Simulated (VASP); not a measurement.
# Pt (Im-3m) in VASP: single point with LDA

Aim: the single point of Pt with LDA.

Program: VASP 6.6.1. These are calculated values, not measurements. Logs are shortened: lines on timing, memory, paths and dates and some standing lists are left out, and cuts for length are marked.

## 1. The cell of the first run

The structure is cubic, space group Im-3m (No. 229). The conventional cell has a = 3.168 Å, b = 3.168 Å, c = 3.168 Å, α = 90.00°, β = 90.00°, γ = 90.00°. Pt (site symmetry m-3m) has 14 Pt at 2.74 to 3.17 Å within 3.6 Å.

This isn't the form of Pt at room conditions, which is fcc.

## 2. Single point, LDA

Input file INCAR:

```
SYSTEM = Pt
ALGO     = Normal         ! electronic algorithm
EDIFF    = 1E-6           ! SCF threshold, eV
ENCUT    = 500            ! plane-wave cutoff, eV
GGA_COMPAT= .False.      
ISIF     = 2              ! what is computed and relaxed
ISMEAR   = 1              ! smearing method
LASPH    = .True.         ! aspherical terms in the spheres
LCHARG   = .True.         ! write CHGCAR
LELF     = .True.         ! ELF
LREAL    = .False.        ! projectors in reciprocal space
LVHAR    = .True.       
LWAVE    = .False.        ! write WAVECAR
NBANDS   = 11             ! bands
NELM     = 120            ! most SCF steps
PREC     = Accurate       ! precision mode
SIGMA    = 0.1            ! smearing width, eV
```

Input file KPOINTS:

```
k-points
0
Gamma
  15 15 15
  0 0 0
```

Input file POSCAR:

```
Pt
1.0
   -1.5842200000      1.5842200000      1.5842200000
    1.5842200000     -1.5842200000      1.5842200000
    1.5842200000      1.5842200000     -1.5842200000
Pt
1
Direct
    0.0000000000      0.0000000000      0.0000000000
```

Potentials or basis: VASP PAW LDA potentials, release 64 (Pt).

Launch:

```bash
> cat potpaw_LDA.64/Pt/POTCAR > POTCAR
> mpirun -np 1 vasp_std > vasp.out
```

OUTCAR:

```text
SYSTEM = Pt
   EDIFF = 1E-6
   ENCUT = 500
   ISIF = 2
   ISMEAR = 1
   LASPH = .True.
   LREAL = .False.
   NELM = 120
   PREC = Accurate

 ion  position               nearest neighbor table
   1  0.000  0.000  0.000-

  LATTYP: Found a body centered cubic cell.
 ALAT       =     3.1684400000

  Lattice vectors:

 A1 = (  -1.5842200000,   1.5842200000,   1.5842200000)
 A2 = (   1.5842200000,  -1.5842200000,   1.5842200000)
 A3 = (   1.5842200000,   1.5842200000,  -1.5842200000)

Analysis of symmetry for initial positions (statically):
=====================================================================
 Subroutine PRICEL returns:
 Original cell was already a primitive cell.

 Routine SETGRP: Setting up the symmetry group for a
 body centered cubic supercell.

 Subroutine GETGRP returns: Found 48 space group operations
 (whereof 48 operations were pure point group operations)
 out of a pool of 48 trial point group operations.

The static configuration has the point symmetry O_h .

Analysis of symmetry for dynamics (positions and initial velocities):
=====================================================================
 Subroutine PRICEL returns:
 Original cell was already a primitive cell.

 Routine SETGRP: Setting up the symmetry group for a
 body centered cubic supercell.

 Subroutine GETGRP returns: Found 48 space group operations
 (whereof 48 operations were pure point group operations)
 out of a pool of 48 trial point group operations.

The dynamic configuration has the point symmetry O_h .

 Subroutine INISYM returns: Found 48 space group operations
 (whereof 48 operations are pure point group operations),
 and found     1 'primitive' translations

----------------------------------------------------------------------------------------

                                     Primitive cell

  volume of cell :      15.9040

  direct lattice vectors                    reciprocal lattice vectors
    -1.584220000  1.584220000  1.584220000     0.000000000  0.315612731  0.315612731
     1.584220000 -1.584220000  1.584220000     0.315612731  0.000000000  0.315612731
     1.584220000  1.584220000 -1.584220000     0.315612731  0.315612731  0.000000000

  length of vectors
     2.743949530  2.743949530  2.743949530     0.446343804  0.446343804  0.446343804

  position of ions in fractional coordinates (direct lattice)
     0.000000000  0.000000000  0.000000000

  ion indices of the primitive-cell ions
   primitive index   ion index
                 1           1

----------------------------------------------------------------------------------------

 KPOINTS: k-points

Automatic generation of k-mesh.
 Grid dimensions read from file:
 generate k-points for:   15   15   15

 Generating k-lattice:

  Cartesian coordinates                     Fractional coordinates (reciprocal lattice)
     0.000000000  0.021040849  0.021040849     0.066666667  0.000000000  0.000000000
     0.021040849  0.000000000  0.021040849     0.000000000  0.066666667  0.000000000
     0.021040849  0.021040849  0.000000000     0.000000000  0.000000000  0.066666667

  Length of vectors
     0.029756254  0.029756254  0.029756254

  Shift w.r.t. Gamma in fractional coordinates (k-lattice)
     0.000000000  0.000000000  0.000000000

 Subroutine IBZKPT returns following result:
 ===========================================

 Found    120 irreducible k-points:

 Following reciprocal coordinates:
            Coordinates               Weight
  0.000000  0.000000  0.000000      1.000000
  0.066667  0.000000  0.000000     12.000000
  0.133333  0.000000  0.000000     12.000000
  0.200000  0.000000  0.000000     12.000000
  0.266667  0.000000  0.000000     12.000000
  0.333333  0.000000  0.000000     12.000000
[... 16 lines left out ...]
  0.333333  0.200000  0.000000     48.000000
  0.400000  0.200000  0.000000     24.000000
 [... further k-points ...]
   k-points           NKPTS =    120   k-points in BZ     NKDIM =    120   number of bands    NBANDS=     11
   number of dos      NEDOS =    301   number of ions     NIONS =      1
   total plane-waves  NPLWV =   8000
   dimension x,y,z NGX =    20 NGY =   20 NGZ =   20
   dimension x,y,z NGXF=    40 NGYF=   40 NGZF=   40
   ions per type =               1
   NGX,Y,Z   is equivalent  to a cutoff of  12.12, 12.12, 12.12 a.u.
   NGXF,Y,Z  is equivalent  to a cutoff of  24.23, 24.23, 24.23 a.u.
 SYSTEM =  Pt
   PREC   = accura    normal or accurate (medium, high low for compatibility)
   ISTART =      0    job   : 0-new  1-cont  2-samecut
   ICHARG =      2    charge: 1-file 2-atom 10-const
   ISPIN  =      1    spin polarized calculation?
   LNONCOLLINEAR =      F non collinear calculations
   LSORBIT =      F    spin-orbit coupling
   LASPH  =      T    aspherical Exc in radial PAW
   ENCUT  =  500.0 eV  36.75 Ry    6.06 a.u.   5.00  5.00  5.00*2*pi/ulx,y,z
   NELM   =    120;   NELMIN=  2; NELMDL= -5     # of ELM steps
   EDIFF  = 0.1E-05   stopping-criterion for ELM
   LREAL  =      F    real-space projection
   EDIFFG = 0.1E-04   stopping-criterion for IOM
   NSW    =      0    number of steps for IOM
   IBRION =     -1    ionic relax: 0-MD 1-quasi-New 2-CG
   NFREE  =      0    steps in history (QN), initial steepest desc. (CG)
   ISIF   =      2    stress and relaxation
   ISYM   =      2    0-nonsym 1-usesym 2-fastsym
   POTIM  = 0.5000    time-step for ionic-motion
   TEBEG  =    0.0;   TEEND  =   0.0 temperature during run
   PSTRESS=    0.0 pullay stress
   NELECT =      10.0000    total number of electrons
   NUPDOWN=      -1.0000    fix difference up-down
   EMIN   =  10.00;   EMAX   =-10.00  energy-range for DOS
   EFERMI =   0.00;   METHOD = LEGACY
   ISMEAR =     1;   SIGMA  =   0.10  broadening in eV -4-tet -1-fermi 0-gaus
   EFERMI_NEDOS =   21; number of points for ismear=-14 and -15
   IALGO  =     38    algorithm
   IMIX   =      4    mixing-type and parameters
     AMIX     =   0.40;   BMIX     =  1.00
     AMIX_MAG =   1.60;   BMIX_MAG =  1.00
  volume/ion in A,a.u.               =      15.90       107.33
  Fermi-wavevector in a.u.,A,eV,Ry     =   1.402510  2.650360 26.763132  1.967035
  Thomas-Fermi vector in A             =   2.525265
   LORBIT       =      0    0 simple, 1 ext, 2 COOP (PROOUT), +10 PAW based schemes
   GGA     = CA    functional components
   LHFCALC =     F    Hartree Fock is set to
   AEXX    =    0.0000 exact exchange contribution
   IVDW    =     0    specifies the selected vdW correction
   LEPSILON=     F    determine dielectric tensor
   LRPA    =     F    only Hartree local field effects (RPA)
 non-spin polarized calculation
 Methfessel and Paxton  Order N= 1 SIGMA  =   0.10
  energy-cutoff  :      500.00
  volume of cell :       15.90
 maximum number of plane-waves:       417
   NGX =  9   NGY =  9   NGZ =  9

 number of electron      10.0000000 magnetization

 Free energy of the ion-electron system (eV)
  ---------------------------------------------------
  ext. energy  EPLUGINS =         0.00000000
  ---------------------------------------------------
  free energy    TOTEN  =        -7.34981005 eV

  energy without entropy =       -7.34935095  energy(sigma->0) =       -7.34965702

 E-fermi :   9.9730     XC(G=0): -13.3763

 val. band max:        9.9566720811   @ k =   0.4667   0.0667  -0.0000
 cond. band min:       9.9743936834   @ k =  -0.4000   0.4000   0.4000
 fundamental gap:      0.0177216023
 Fermi energy:         9.9730169517

 k-point     1 :       0.0000    0.0000    0.0000
  band No.  band energies     occupation
      1       0.4798      2.00000
      2       6.4589      2.00000
      3       6.4589      2.00000
      4       6.4589      2.00000
      5       8.9771      2.00000
      6       8.9771      2.00000
      7      27.0068      0.00000
      8      27.0068      0.00000
      9      27.0068      0.00000
     10      37.0238      0.00000
     11      37.0328      0.00000

 k-point     2 :       0.0667    0.0000    0.0000
  band No.  band energies     occupation
      1       0.6597      2.00000
      2       6.3888      2.00000
      3       6.4591      2.00000
      4       6.6025      2.00000
      5       8.8863      2.00000
      6       8.9817      2.00000
      7      27.0900      0.00000
      8      27.1492      0.00000
      9      27.2710      0.00000
     10      34.6999      0.00000
     11      35.1932      0.00000

 k-point     3 :       0.1333    0.0000    0.0000
  band No.  band energies     occupation
      1       1.1772      2.00000
      2       6.1962      2.00000
      3       6.4474      2.00000
      4       7.0240      2.00000
      5       8.6896      2.00000
      6       8.9991      2.00000
      7      27.1560      0.00000
      8      27.2189      0.00000
      9      28.0372      0.00000
     10      32.9793      0.00000
     11      33.0491      0.00000

 k-point     4 :       0.2000    0.0000    0.0000
  band No.  band energies     occupation
      1       1.9483      2.00000
      2       5.9258      2.00000
      3       6.4322      2.00000
      4       7.6931      2.00000
      5       8.5478      2.00000
      6       9.0359      2.00000
      7      26.1091      0.00000
      8      26.7037      0.00000
      9      29.2296      0.00000
     10      32.1182      0.00000
     11      32.5217      0.00000

 k-point     5 :       0.2667    0.0000    0.0000
  band No.  band energies     occupation
      1       2.7633      2.00000
      2       5.6326      2.00000
      3       6.5887      2.00000
      4       8.5507      2.00000
      5       8.5584      2.00000
      6       9.0953      2.00000
      7      23.6928      0.00000
      8      25.6667      0.00000
      9      30.7290      0.00000
     10      30.7412      0.00000
     11      32.5303      0.00000
[... 211 lines left out ...]
 k-point    21 :       0.2000    0.2000    0.0000
  band No.  band energies     occupation
      1       3.8944      2.00000
      2       5.6874      2.00000
      3       5.9591      2.00000
      4       8.4159      2.00000
      5       9.2943      2.00000
      6      10.5093     -0.00000
      7      21.5383      0.00000
      8      23.9294      0.00000
      9      26.8214      0.00000
     10      30.2848      0.00000
     11      34.8078      0.00000

 k-point    22 :       0.2667    0.2000   -0.0000
  band No.  band energies     occupation
      1       4.2296      2.00000
      2       5.5090      2.00000
      3       6.4138      2.00000
      4       8.5731      2.00000
      5       9.3530      2.00000
      6      11.8929     -0.00000
      7      19.2510      0.00000
      8      22.6074      0.00000
      9      26.0645      0.00000
     10      31.0651      0.00000
     11      34.7189      0.00000

 k-point    23 :       0.3333    0.2000    0.0000
  band No.  band energies     occupation
      1       4.2667      2.00000
      2       5.3980      2.00000
      3       6.9891      2.00000
      4       8.7323      2.00000
      5       9.4859      2.00000
      6      13.3511      0.00000
      7      17.0847      0.00000
      8      21.6220      0.00000
      9      25.5871      0.00000
     10      31.9855      0.00000
     11      33.9423      0.00000

 k-point    24 :       0.4000    0.2000    0.0000
  band No.  band energies     occupation
      1       4.2517      2.00000
      2       5.3637      2.00000
      3       7.2264      2.00000
      4       8.7707      2.00000
      5       9.6146      2.00000
      6      14.4922      0.00000
      7      15.6694      0.00000
      8      21.2331      0.00000
      9      25.4234      0.00000
     10      32.7773      0.00000
     11      33.1485      0.00000

 [... further k-points ...]

------------------------ aborting loop because EDIFF is reached ----------------------------------------

  FORCE on cell =-STRESS in cart. coord.  units (eV):
  Direction    XX          YY          ZZ          XY          YZ          ZX
  --------------------------------------------------------------------------------------
  -------------------------------------------------------------------------------------
  Total       -1.5447694     -1.5447694     -1.5447694      0.0000000      0.0000000     -0.0000000
  in kB     -155.6208446   -155.6208446   -155.6208446      0.0000000      0.0000000     -0.0000000
  external PRESSURE =    -155.6208446 kB  Pullay stress =       0.0000000 kB

 VOLUME and BASIS-vectors are now :
 -----------------------------------------------------------------------------
  energy-cutoff  :      500.00
  volume of cell :       15.90
      direct lattice vectors                 reciprocal lattice vectors
    -1.584220000  1.584220000  1.584220000     0.000000000  0.315612731  0.315612731
     1.584220000 -1.584220000  1.584220000     0.315612731  0.000000000  0.315612731
     1.584220000  1.584220000 -1.584220000     0.315612731  0.315612731  0.000000000

 POSITION                                       TOTAL-FORCE (eV/Angst)
 -----------------------------------------------------------------------------------
      0.00000      0.00000      0.00000         0.000000      0.000000     -0.000000
 -----------------------------------------------------------------------------------
    total drift:                                0.000000     -0.000000      0.000000

  FREE ENERGIE OF THE ION-ELECTRON SYSTEM (eV)
  ---------------------------------------------------
  free  energy   TOTEN  =        -7.3498100527 eV

  energy  without entropy=       -7.3493509474  energy(sigma->0) =       -7.34965702
```

Wall time 12 s (1 thread of Intel Xeon 8481C, shared host); peak memory 0.13 GiB.

What came out:

- Free energy: -7.3498 eV
- Pressure: -15.6 GPa
- Band gap on the k mesh: zero (bands 5 and 6 overlap by 2.04 eV)

Levels at points of the mesh, in eV from the Fermi level:
```
           k point  band 3  band 4  band 5  band 6  band 7  band 8
(0.00, 0.00, 0.00)   -3.51   -3.51   -1.00   -1.00   17.03   17.03
```

Caveat: the cell stands under tension; spin-orbit coupling is left out, which moves the levels of the heavy elements.
